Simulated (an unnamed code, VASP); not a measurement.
# One calculation of Bi2Se3, two programs

File INCAR:

```
SYSTEM = Bi2Se3
  PREC = Accurate
  ENCUT = 520
  EDIFF = 1E-6
  ISMEAR = 0
  SIGMA = 0.05
  LREAL = .False.
  LASPH = .True.
  NELM = 60
  ALGO = Normal
  ISIF = 2
  LWAVE = .False.
  LCHARG = .False.
  LDIPOL = .True.
  IDIPOL = 3
  DIPOL = 0.5 0.5 0.500
  GGA = PS
  IBRION = 2
  NSW = 80
  EDIFFG = -0.02
  KPAR = 4
```

KPOINTS

```
regular mesh
0
Gamma
  9 9 1
  0 0 0
```

The input POSCAR:

```
Bi2Se3
1.0
    4.1303407969      0.0000000000      0.0000000000
   -2.0651703984      3.5769800564      0.0000000000
    0.0000000000      0.0000000000     31.5056190378
Se Bi
6 4
Direct
    0.0000000000      0.0000000000      0.2380527737
    0.6666666667      0.3333333333      0.3485998919
    0.3333333333      0.6666666667      0.4591470101
    0.6666666667      0.3333333333      0.5408529899
    0.3333333333      0.6666666667      0.6514001081
    0.0000000000      0.0000000000      0.7619472263
    0.3333333333      0.6666666667      0.2878051335
    0.0000000000      0.0000000000      0.4093946503
    0.0000000000      0.0000000000      0.5906053497
    0.6666666667      0.3333333333      0.7121948665
```

Input for the unnamed code:

```yaml
crystal:
  lattice:
    - [4.1303407969, 0.0, 0.0]
    - [-2.0651703984, 3.5769800564, 0.0]
    - [0.0, 0.0, 31.5056190378]
  atoms:
    - { symbol: Se, position: [0.0, 0.0, 0.2380527737] }
    - { symbol: Bi, position: [0.3333333333, 0.6666666667, 0.2878051335] }
    - { symbol: Se, position: [0.6666666667, 0.3333333333, 0.3485998919] }
    - { symbol: Bi, position: [0.0, 0.0, 0.4093946503] }
    - { symbol: Se, position: [0.3333333333, 0.6666666667, 0.4591470101] }
    - { symbol: Se, position: [0.6666666667, 0.3333333333, 0.5408529899] }
    - { symbol: Bi, position: [0.0, 0.0, 0.5906053497] }
    - { symbol: Se, position: [0.3333333333, 0.6666666667, 0.6514001081] }
    - { symbol: Bi, position: [0.6666666667, 0.3333333333, 0.7121948665] }
    - { symbol: Se, position: [0.0, 0.0, 0.7619472263] }
basis:
  ecutwfc: 420
kpoints:
  mp_grid: { grid: [9, 9, 1] }
hamiltonian:
  xc: pbesol
scf:
  occupations: { method: gaussian, width: 0.05 }
output:
  forces: true
  eigenvalues: true
  write_density: true
  write_potential: true
  elf: true
  volumetric_format: npy
relax:
  adjacent_minimum: "off"
  f_tol: 0.02
  max_steps: 60
efield:
  axis: 3
  dipole_correction: true
```

Alike in both runs: task relaxation of the atoms; functional PBEsol; k mesh 9 × 9 × 1; occupations gaussian, width 0.05 eV; no spin polarisation.

```csv
,VASP,unnamed code
version,VASP 6.6.1,unnamed code
potentials or method,"VASP PAW PBE potentials, release 64 (Se, Bi_d)","scalar-relativistic, plane waves, PAW"
plane-wave cutoff (eV),520,420
valence electrons in the cell,96,156
```

```tsv
	VASP	unnamed code	unnamed code less VASP
gap on the k mesh at the Fermi level, each at its own relaxed structure (eV)	0.46	0.46	+0.002
```

VASP's potentials were made for PBE, not for PBEsol. VASP's potentials hold 96 valence electrons a cell and the unnamed code's 156, so a difference there can come from the potentials and not from the codes. The unnamed code's warnings: xc potential rough in thin density.

Spin-orbit coupling is off throughout.

Cost of the runs:

- unnamed code: 100 s of wall time on 1 thread of an Intel Xeon 6975P-C (Granite Rapids), started by `dft run input.yaml --threads 1 --pin off --max-ram 2560MiB --backend cpu --events-out ev --progress --plain --runs-dir out`.

Each run was timed once on a host shared with other jobs, which can slow it. The unnamed code's time covers its whole relaxation, of 3 steps. The unnamed code was a development build. These times show the scale of the cost.
